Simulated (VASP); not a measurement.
**SnGe7: single point with PBE**

SnGe7:

```xyz
8
Lattice="7.2335 0.0000 0.0000 0.0000 7.2335 0.0000 0.0000 0.0000 7.2335" Properties=species:S:1:pos:R:3 pbc="T T T"
Sn    0.0000    0.0000    0.0000
Ge    6.0734    3.6168    3.6168
Ge    1.1601    3.6168    3.6168
Ge    3.6168    6.0734    3.6168
Ge    3.6168    1.1601    3.6168
Ge    3.6168    3.6168    6.0734
Ge    3.6168    3.6168    1.1601
Ge    3.6168    3.6168    3.6168
```

The cell was generated, and may not be a known phase.

| Item | Value |
| --- | --- |
| Program | VASP 6.6.1 |
| Task | single point |
| Functional | PBE |
| Potentials or basis | VASP PAW PBE potentials, release 64 (Sn_d, Ge_d) |
| Cutoff | 500 eV |
| k mesh | 3 × 3 × 3 |
| Occupations | gaussian, width 0.2 eV |
| Spin | no spin polarisation |

| Quantity | Value |
| --- | --- |
| Pressure | 0.1 GPa |
| Largest force | 0.033 eV/Å |
| Band gap on the k mesh | zero (bands 56 and 57 overlap by 0.33 eV) |

Forces on the atoms (eV/Å):
```
Sn   0.000  0.000  0.000
Ge   0.033  0.000  0.000
Ge  -0.033  0.000  0.000
Ge   0.000  0.033  0.000
Ge   0.000 -0.033  0.000
Ge   0.000  0.000  0.033
Ge   0.000  0.000 -0.033
Ge   0.000  0.000  0.000
```

Levels at points of the mesh, in eV from the Fermi level:
```
           k point  band 54  band 55  band 56  band 57  band 58  band 59
(0.00, 0.00, 0.00)    -0.42    -0.26    -0.26    -0.26    -0.20    -0.20
```

It took 3.3 min on 1 thread of Intel Xeon 8481C, on a shared host, peak memory 0.39 GiB.

Caveat: semilocal functionals underestimate gaps, and a narrow one can read as zero; spin-orbit coupling is left out, which moves the levels of the heavy elements.
